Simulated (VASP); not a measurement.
Write the native input for VASP 6.6.1 that does the following.

- Task: single point
- Functional: r2SCAN
- Potentials or basis: VASP PAW PBE potentials, release 64 (Al, Co)
- Cutoff: 660 eV
- k mesh: 14 × 14 × 14
- Occupations: gaussian, width 0.1 eV
- Spin: no spin polarisation
- Dipole correction: no
- Further INCAR settings: ALGO = Normal; EDIFF = 1e-06; NBANDS = 13

Crystal: AlCo.

```
Al Co
1.0
     2.82241    0.00000    0.00000
     0.00000    2.82241    0.00000
     0.00000    0.00000    2.82241
Al Co
1 1
Cartesian
  0.0000 0.0000 0.0000
  1.4112 1.4112 1.4112
```

The input as run:

POSCAR

```
AlCo
1.0
    2.8224064937      0.0000000000      0.0000000000
    0.0000000000      2.8224064937      0.0000000000
    0.0000000000      0.0000000000      2.8224064937
Al Co
1 1
Direct
    0.0000000000      0.0000000000      0.0000000000
    0.5000000000      0.5000000000      0.5000000000
```

INCAR.step1

```
SYSTEM = AlCo
ALGO = Normal ; EDIFF = 1E-5
ENCUT = 660 ; GGA = PE
GGA_COMPAT = .FALSE. ; ISMEAR = 0
LASPH = .TRUE. ; LCHARG = .FALSE.
LREAL = .FALSE. ; LWAVE = .TRUE.
NBANDS = 13 ; NELM = 120
PREC = Accurate ; SIGMA = 0.1
```

INCAR.step2

```
SYSTEM = AlCo
ALGO = Normal ; EDIFF = 1E-6
ENCUT = 660 ; GGA_COMPAT = .FALSE.
ISIF = 2 ; ISMEAR = 0
ISTART = 1 ; LASPH = .TRUE.
LCHARG = .TRUE. ; LELF = .TRUE.
LMIXTAU = .TRUE. ; LREAL = .FALSE.
LVHAR = .TRUE. ; LWAVE = .FALSE.
METAGGA = R2SCAN ; NBANDS = 13
NELM = 120 ; PREC = Accurate
SIGMA = 0.1
```

KPOINTS

```
k-points
0
G
  14 14 14
  0 0 0
```

Potentials or basis: VASP PAW PBE potentials, release 64 (Al, Co).

The run is started by

```sh
$ cat potpaw_PBE.64/Al/POTCAR potpaw_PBE.64/Co/POTCAR > POTCAR
$ cp INCAR.step1 INCAR
$ mpirun -np 1 vasp_std > vasp.out
$ cp INCAR.step2 INCAR
$ mpirun -np 1 vasp_std > vasp.out
```

It gave:

The pressure is -0.1 GPa and the band gap on the k mesh is zero (bands 6 and 7 overlap by 2.54 eV).

Caveat: the PAW data sets were made with another functional, which shifts forces and pressure a little; the run has no spin polarisation.

It took 99 s on 1 thread of Intel Xeon 8481C, on a shared host, peak memory 0.19 GiB.
